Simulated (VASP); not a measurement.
Set up this calculation in VASP 6.6.1, as the native input.

```
Task                   : single point
Functional             : PBEsol
Potentials or basis    : VASP PAW PBE potentials, release 64 (In_d, Se)
Cutoff                 : 520 eV
k mesh                 : 12 × 12 × 6
Occupations            : gaussian, width 0.15 eV
Spin                   : no spin polarisation
Dipole correction      : no
Further INCAR settings : ALGO = Normal; EDIFF = 1e-06; NBANDS = 34
```

The structure of InSe2 lies in POSCAR:

```
InSe2
1.0
    3.8327851473      0.0000000000      0.0000000000
    0.0000000000      3.8327851473      0.0000000000
    0.0000000000      0.0000000000      9.3405131992
In Se
2 4
Direct
    0.0000000000      0.5000000000      0.7051148767
    0.5000000000      0.0000000000      0.2948851233
   -0.0521813752      0.5000000000      0.3562818679
    0.5000000000      0.0000000000      0.6330120822
    0.0000000000      0.0000000000      0.0000000000
    0.5000000000      0.5000000000      0.0000000000
```

This cell differs from its parent crystal: atom 3 (Se) moved by (-0.200, -0.100) A along x and z.

The input as run:

INCAR

```
  PREC = Accurate
  ENCUT = 520
  EDIFF = 1E-6
  ISMEAR = 0
  SIGMA = 0.15
  LREAL = False
  LASPH = True
  NELM = 100
  ALGO = Normal
  ISIF = 2
  LWAVE = False
  LCHARG = False
  GGA = PS
  NBANDS = 34
```

KPOINTS

```
regular mesh
0
Gamma
  12 12 6
```

Potentials or basis: VASP PAW PBE potentials, release 64 (In_d, Se).

Launch:

```console
$ cat potpaw_PBE.64/In_d/POTCAR potpaw_PBE.64/Se/POTCAR > POTCAR
$ mpirun -np 1 vasp_std > vasp.out
```

It gave:

```json
{"Pressure": "0.6 GPa", "Largest force": "0.958 eV/Å", "Band gap on the k mesh": "zero (band 25 reaches 6.36 eV, above the bottom of band 26 at 4.12 eV)"}
```

Caveat: the cell differs from its parent crystal (atom 3 (Se) moved by (-0.200, -0.100) A along x and z); the PAW data sets were made with another functional, which shifts forces and pressure a little; spin-orbit coupling is left out, which moves the levels of the heavy elements.

It took 25 min on 1 thread of AMD EPYC 7R43 64-Core Processor (Zen 3) (shared host), peak memory 0.93 GiB.
